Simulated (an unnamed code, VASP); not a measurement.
**SiO2: VASP beside the unnamed code**

```
Si O
1.0
     4.26279    0.00000    0.00000
     0.00000    4.26279    0.00000
     0.00000    0.00000    2.44769
Si O
2 4
Direct
  0.50000 0.50000 0.50000
  0.00000 0.00000 0.00000
  0.69443 0.69443 0.00000
  0.19443 0.80557 0.50000
  0.30557 0.30557 0.00000
  0.80557 0.19443 0.50000
```

Alike in both runs: task single point; functional LDA; k mesh 6 × 6 × 10; occupations gaussian, width 0.05 eV; no spin polarisation.

|  | VASP | unnamed code |
| --- | --- | --- |
| version | VASP 6.6.1 | unnamed code |
| potentials or method | VASP PAW LDA potentials, release 64 (Si, O), cutoff 520 eV | scalar-relativistic, plane waves, PAW |
| valence electrons in the cell | 32 | 32 |

```csv
,VASP,unnamed code,unnamed code less VASP
gap on the k mesh at the Fermi level (eV),6.54,6.55,+0.013
least direct gap on the mesh (eV),6.54,6.55,+0.013
pressure (GPa),21.3,19.9,-1.36
"traceless stress, the component that is largest in VASP (GPa)",45.96,44.80,-1.153
rms of the force components (eV/Å),0.102,0.143,+0.0413
```

LDA's correlation is that of Perdew and Zunger in VASP and of Perdew and Wang (1992) in the unnamed code. Atom by atom the forces differ by 0.041 eV/Å (rms over components).

Time and hardware:

|  | VASP | unnamed code |
| --- | --- | --- |
| wall time | not given | 4.5 s |
| run on | 1 core | 2 threads |
| processor | AMD EPYC 7R13 | Arm Neoverse N1 |
| launch command | `mpirun -np 1 vasp_std > vasp.out` | `dft run input.yaml --threads 2 --pin off --max-ram 4096MiB --backend cpu --events-out ev --progress --plain --runs-dir out` |

Each run was timed once on a shared host, so it is rough. A time includes anything else that the run computed. The unnamed code was a development build.
